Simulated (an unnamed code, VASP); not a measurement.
# PtSe: VASP beside the unnamed code

File INCAR:

```
PREC = Accurate
ENCUT = 600
EDIFF = 1E-6
ISMEAR = -1
SIGMA = 0.05
LREAL = False
LASPH = True
NELM = 80
ALGO = Normal
ISIF = 3
LWAVE = False
LCHARG = False
GGA = PE
IVDW = 12
IBRION = 2
NSW = 60
EDIFFG = -0.01
```

The input KPOINTS:

```
Automatic mesh
0
Gamma
  8 8 8
```

File POSCAR:

```
PtSe
1.0
    0.0000000000      2.7984111300      2.7984111300
    2.7984111300      0.0000000000      2.7984111300
    2.7984111300      2.7984111300      0.0000000000
Pt Se
1 1
Direct
    0.5000000000      0.5000000000      0.5000000000
    0.0000000000      0.0000000000      0.0000000000
```

The input input.yaml:

```yaml
crystal:
  lattice:
    - [0.0, 2.79841113, 2.79841113]
    - [2.79841113, 0.0, 2.79841113]
    - [2.79841113, 2.79841113, 0.0]
  atoms:
    - { symbol: Pt, position: [0.5, 0.5, 0.5] }
    - { symbol: Se, position: [0.0, 0.0, 0.0] }
hamiltonian:
  xc: pbe
  pseudopotentials: { kind: paw }
  dispersion: d3bj
kpoints:
  mp_grid: { grid: [8, 8, 8] }
scf:
  occupations: { method: fermi_dirac, width: 0.05 }
output:
  forces: true
  stress: true
  eigenvalues: true
relax:
  f_tol: 0.01
  max_steps: 40
  cell: { stress_tol: 0.05 }
```

Alike in both runs: task relaxation of cell and atoms; functional PBE; dispersion D3(BJ); k mesh 8 × 8 × 8; occupations fermi-dirac, width 0.05 eV; no spin polarisation.

```csv
,VASP,unnamed code
version,VASP 6.6.1,unnamed code
potentials or method,"VASP PAW PBE potentials, release 64 (Pt, Se)",unnamed-code PAW
plane-wave cutoff (eV),600,420
valence electrons in the cell,16,34
```

```csv
,VASP,unnamed code,unnamed code less VASP
"gap on the k mesh at the Fermi level, each at its own relaxed structure (eV)",none,none,-
relaxed volume (Å³/atom),17.82,17.82,0.000
relaxed cell length with the largest relative difference (Å),3.694,3.694,0.0000
```

A gap of «none» marks a metal or a gap that the smearing closes. VASP's potentials hold 16 valence electrons a cell and the unnamed code's 34, so a difference there can come from the potentials and not from the codes.

Neither program's run includes spin-orbit coupling. Noted on VASP's run: the volume moved by over 15 %. Noted on the unnamed code's run: the volume moved by over 15 %; the plane-wave basis is chosen anew once the cell has moved, so the energies of steps on either side of that aren't comparable.

Time and hardware:

|  | VASP | unnamed code |
| --- | --- | --- |
| wall time | not given | 4.6 s |
| run on | 1 core | 2 threads |
| processor | Intel Xeon 8259CL | Intel Xeon Platinum 8488C (Sapphire Rapids) |
| launch command | `mpirun -np 1 vasp_std > vasp.out` | `dft run input.yaml --threads 2 --pin off --max-ram 5632MiB --backend cpu --events-out ev --progress --plain --runs-dir out` |

Each run was timed once on a shared host, so it is rough. The unnamed code's time covers its whole relaxation, of 6 steps. The unnamed code was a development build.
